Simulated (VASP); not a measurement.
# Al36N (a cell with a defect) in VASP: further runs, part 2 of 2

VASP 6.6.1.

**3. Single point, PBE**

Contents of INCAR:

```
  ALGO = Normal
  EDIFF = 1E-6
  ENCUT = 520
  GGA = PE
  GGA_COMPAT = F
  ISIF = 2
  ISMEAR = 1
  LASPH = T
  LCHARG = F
  LREAL = Auto
  LWAVE = F
  NBANDS = 80
  NELM = 120
  PREC = Accurate
  SIGMA = 0.1
```

Contents of KPOINTS:

```
k-points
0
Gamma
  1 1 1
```

Contents of POSCAR:

```
Al36N
1.0
    0.0000000000      6.0583944000      6.0583944000
    6.0583944000      0.0000000000      6.0583944000
    8.0778592000      8.0778592000      0.0000000000
Al N
36 1
Direct
   -0.0023375830      0.0219881690     -0.0083108653
    0.0066812256      0.0017525270      0.2440542044
   -0.0022003355     -0.0038316258      0.5016306177
   -0.0054097667     -0.0038329462      0.7585977111
    0.0088242852      0.3369310192     -0.0101489761
    0.0031476161      0.3371063957      0.2513404170
   -0.0065705528      0.3188716139      0.5106658705
   -0.0011297548      0.3319215236      0.7519265129
    0.0027946348      0.6732189638     -0.0072865840
   -0.0049752456      0.6831273646      0.2357842533
    0.0268288080      0.6475498690      0.4844820147
    0.0074499937      0.6634454172      0.7506041947
    0.3368172927      0.0101731574     -0.0089163475
    0.3299205809      0.0090517382      0.2566810028
    0.3297298538      0.0061299245      0.4998344735
    0.3362835704     -0.0124183893      0.7594480602
    0.3385170005      0.3382132896     -0.0028573784
    0.3224393909      0.3503081609      0.2600456319
    0.3554977372      0.3015245260      0.5259644164
    0.3359234915      0.3401843564      0.7547525711
    0.3320421001      0.6648736834      0.0010565918
    0.3574231648      0.6981135959      0.2271348701
    0.3449531117      0.6776750949      0.5004393986
    0.3295947520      0.6672388315      0.7581907345
    0.6644408129      0.0062233485     -0.0003140065
    0.6729910981      0.0125362423      0.2439820318
    0.6809668086     -0.0138570543      0.5026088472
    0.6658536460     -0.0075572828      0.7530493970
    0.6629390949      0.3418607907     -0.0026687145
    0.6893990758      0.3328270441      0.2419811303
    0.6782895316      0.3377823174      0.4964419905
    0.6646370695      0.3249718275      0.7593061909
    0.6720665132      0.6746736396     -0.0043882914
    0.6769817594      0.6713106199      0.2461588461
    0.6811934363      0.6621406985      0.5007735837
    0.6618527510      0.6680720555      0.7583420122
    0.2749540373      0.4937464949      0.3730718654
```

Potentials or basis: VASP PAW PBE potentials, release 64 (Al, N).

On the command line:

```console
> cat potpaw_PBE.64/Al/POTCAR potpaw_PBE.64/N/POTCAR > POTCAR
> mpirun -np 1 vasp_gam > vasp.out
```

OUTCAR:

```text
EDIFF = 1E-6
   ENCUT = 520
   GGA = PE
   ISIF = 2
   ISMEAR = 1
   LASPH = T
   LREAL = Auto
   NELM = 120
   PREC = Accurate

 ion  position               nearest neighbor table
   1  0.998  0.022  0.992-   8 2.70   5 2.74  16 2.79   4 2.79  29 2.81  26 2.83   2 2.84  10 2.85
                            13 2.85  25 2.88   9 2.96  21 2.97
   2  0.007  0.002  0.244-  30 2.78  26 2.81  22 2.82  10 2.83   1 2.84  13 2.86  27 2.87  14 2.88
                             3 2.88   5 2.89  11 2.90   6 2.90
   3  0.998  0.996  0.502-  27 2.75   7 2.80  14 2.83  31 2.84  12 2.85  28 2.86  23 2.86  15 2.88
                             2 2.88   6 2.89   4 2.92  11 2.97
   4  0.995  0.996  0.759-   9 2.72  25 2.79   1 2.79   7 2.80  32 2.82  12 2.84  24 2.84   8 2.86
                            28 2.87  16 2.90  15 2.91   3 2.92
   5  0.009  0.337  0.990-   1 2.74  20 2.75  12 2.77   8 2.78  13 2.80  30 2.81   9 2.87  17 2.87
                             2 2.89  33 2.89  29 2.90   6 2.96
   6  0.003  0.337  0.251-  30 2.76  31 2.79  14 2.81  34 2.83  18 2.85  10 2.85   7 2.85  17 2.89
                             3 2.89   2 2.90   9 2.92   5 2.96
   7  0.993  0.319  0.511-  31 2.71  15 2.78   3 2.80   4 2.80  35 2.81  11 2.82  32 2.83   8 2.84
                             6 2.85  18 2.85  19 3.12  10 3.13
   8  0.999  0.332  0.752-   1 2.70   5 2.78   7 2.84  19 2.84  29 2.84  32 2.85   4 2.86  12 2.87
                            36 2.88  11 2.89  16 2.92  20 2.94
   9  0.003  0.673  0.993-   4 2.72  24 2.74  10 2.79  12 2.79  33 2.81  21 2.83  34 2.84   5 2.87
                            17 2.87  25 2.88   6 2.92   1 2.96
  10  0.995  0.683  0.236-  34 2.72   9 2.79  21 2.79  26 2.79   2 2.83  11 2.84  18 2.84   6 2.85
                             1 2.85  35 2.87  22 3.12   7 3.13
  11  0.027  0.648  0.484-  37 2.01  35 2.81   7 2.82  10 2.84   8 2.89   2 2.90  22 2.91  19 2.92
                            27 2.94  23 2.96   3 2.97  12 3.03  36 3.13
  12  0.007  0.663  0.751-   5 2.77   9 2.79  20 2.79  24 2.82  33 2.84   4 2.84   3 2.85   8 2.87
                            28 2.87  23 2.88  36 2.90  11 3.03
  13  0.337  0.010  0.991-  22 2.69  16 2.75  20 2.77  28 2.77   5 2.80  25 2.84   1 2.85  17 2.85
                             2 2.86  33 2.87  21 2.92  14 3.00
  14  0.330  0.009  0.257-  22 2.73  15 2.76   6 2.81  23 2.81   3 2.83   2 2.88  26 2.88  17 2.89
                            25 2.90  18 2.91  34 2.94  13 3.00
  15  0.330  0.006  0.500-  23 2.75  14 2.76   7 2.78  19 2.81  18 2.85   3 2.88   4 2.91  16 2.92
[... 265 lines left out ...]
 NGX is ok and might be reduce to    64

 number of electron     112.9999999 magnetization

 Free energy of the ion-electron system (eV)
  ---------------------------------------------------
  ext. energy  EPLUGINS =         0.00000000
  ---------------------------------------------------
  free energy    TOTEN  =      -139.82739293 eV

  energy without entropy =     -139.79668744  energy(sigma->0) =     -139.81715777

 E-fermi :   8.0356     XC(G=0): -10.2555

 val. band max:        8.0285729098   @ k =   0.0000   0.0000   0.0000
 cond. band min:       8.4395150749   @ k =   0.0000   0.0000   0.0000
 fundamental gap:      0.4109421651
 Fermi energy:         8.0355850857

 k-point     1 :       0.0000    0.0000    0.0000
  band No.  band energies     occupation
      1      -7.8235      2.00000
      2      -2.9110      2.00000
      3      -1.4267      2.00000
      4      -1.2577      2.00000
      5      -0.5146      2.00000
      6      -0.3643      2.00000
[... 60 lines left out ...]
     67       9.1761     -0.00000
     68       9.3365     -0.00000
 [bands above 68 left out]

------------------------ aborting loop because EDIFF is reached ----------------------------------------

  FORCE on cell =-STRESS in cart. coord.  units (eV):
  Direction    XX          YY          ZZ          XY          YZ          ZX
  --------------------------------------------------------------------------------------
  -------------------------------------------------------------------------------------
  Total        1.2995379     11.1075502      4.6967189    -29.2236741     33.0611991     31.5194325
  in kB        3.5112210     30.0114865     12.6900634    -78.9594363     89.3280439     85.1623453
  external PRESSURE =      15.4042570 kB  Pullay stress =       0.0000000 kB

 VOLUME and BASIS-vectors are now :
 -----------------------------------------------------------------------------
  energy-cutoff  :      520.00
  volume of cell :      592.98
      direct lattice vectors                 reciprocal lattice vectors
     0.000000000  6.058394400  6.058394400    -0.082530117  0.082530117  0.082530117
     6.058394400  0.000000000  6.058394400     0.082530117 -0.082530117  0.082530117
     8.077859200  8.077859200  0.000000000     0.061897588  0.061897588 -0.061897588

 POSITION                                       TOTAL-FORCE (eV/Angst)
 -----------------------------------------------------------------------------------
      8.14394     14.05496      6.17745        -0.012854      0.000119     -0.010211
      1.98205      2.01191      0.05109         0.000727     -0.000625     -0.001223
     10.08728     10.09717     12.08024        -0.001864      0.003530      0.005645
     12.16302     12.15347     12.06079         0.011201     -0.002313      0.002370
     10.03714      8.04934      2.09472         0.014244      0.001143     -0.002686
      4.07262      2.04936      2.06139        -0.004116     -0.004120     -0.000067
[... 29 lines left out ...]
     10.17322     10.13555      8.05721        -0.006223     -0.004719     -0.001475
      6.00493      4.67940      4.65709         0.012161     -0.016751     -0.016362
 -----------------------------------------------------------------------------------
    total drift:                                0.007526      0.004716      0.008110

  FREE ENERGIE OF THE ION-ELECTRON SYSTEM (eV)
  ---------------------------------------------------
  free  energy   TOTEN  =      -139.8273929295 eV

  energy  without entropy=     -139.7966874388  energy(sigma->0) =     -139.81715777
```

OSZICAR:

```text
N       E                     dE             d eps       ncg     rms          rms(c)
DAV:   1     0.424548979970E+03    0.42455E+03   -0.46189E+04   160   0.121E+03
DAV:   2    -0.911872682067E+02   -0.51574E+03   -0.46454E+03   224   0.188E+02
DAV:   3    -0.142458510904E+03   -0.51271E+02   -0.49060E+02   184   0.543E+01
[... 12 lines left out ...]
DAV:  16    -0.139827455645E+03    0.32008E-03   -0.76289E-04   224   0.805E-02    0.665E-02
DAV:  17    -0.139827392333E+03    0.63312E-04   -0.58039E-04   184   0.630E-02    0.176E-02
DAV:  18    -0.139827391582E+03    0.75084E-06   -0.78499E-05   208   0.262E-02    0.698E-03
DAV:  19    -0.139827393257E+03   -0.16751E-05   -0.19947E-05   184   0.116E-02    0.690E-03
DAV:  20    -0.139827392930E+03    0.32782E-06   -0.63121E-07   112   0.318E-03
   1 F= -.13982739E+03 E0= -.13981716E+03  d E =-.307055E-01
```

Wall time 2 min (1 thread of Intel Xeon 8481C, shared host); peak memory 0.69 GiB.

Results:

| Property | Result |
| --- | --- |
| Free energy | -139.8274 eV |
| Pressure | 1.5 GPa |
| Largest force | 0.026 eV/Å |
| Band gap on the k mesh | zero (an odd number of electrons rules out a gap without spin polarisation) |

Forces in eV/Å, atoms in the order of the input:
```
Al  -0.013  0.000 -0.010
Al   0.001 -0.001 -0.001
Al  -0.002  0.004  0.006
Al   0.011 -0.002  0.002
Al   0.014  0.001 -0.003
Al  -0.004 -0.004  0.000
Al  -0.003  0.006  0.006
Al  -0.002  0.002  0.002
Al  -0.002 -0.002  0.004
Al  -0.002  0.006  0.005
Al  -0.002  0.004 -0.001
Al   0.000 -0.002  0.000
Al  -0.004  0.010 -0.004
Al   0.003 -0.004  0.000
Al   0.001 -0.001  0.000
Al   0.010 -0.007  0.000
Al   0.005 -0.002 -0.003
Al  -0.006  0.001  0.008
Al  -0.008  0.006  0.002
Al  -0.003 -0.005  0.005
Al   0.011  0.003 -0.004
Al  -0.012  0.002  0.006
Al  -0.002  0.001 -0.002
Al  -0.008 -0.002 -0.003
Al  -0.010  0.006  0.002
Al   0.008 -0.001 -0.003
Al  -0.002  0.000 -0.003
Al   0.008  0.000  0.011
Al   0.005  0.001  0.008
Al  -0.007 -0.001  0.003
Al   0.005 -0.002 -0.004
Al   0.000 -0.002 -0.005
Al   0.003  0.007 -0.003
Al   0.002 -0.003 -0.002
Al  -0.001  0.005  0.001
Al  -0.006 -0.005 -0.001
N    0.012 -0.017 -0.016
```

Caveat: the k points lie up to 0.90 Å⁻¹ apart, too coarse for converged energies and pressures of a metal.

The gap in the log of VASP goes by the Fermi energy; the results here count the filled bands.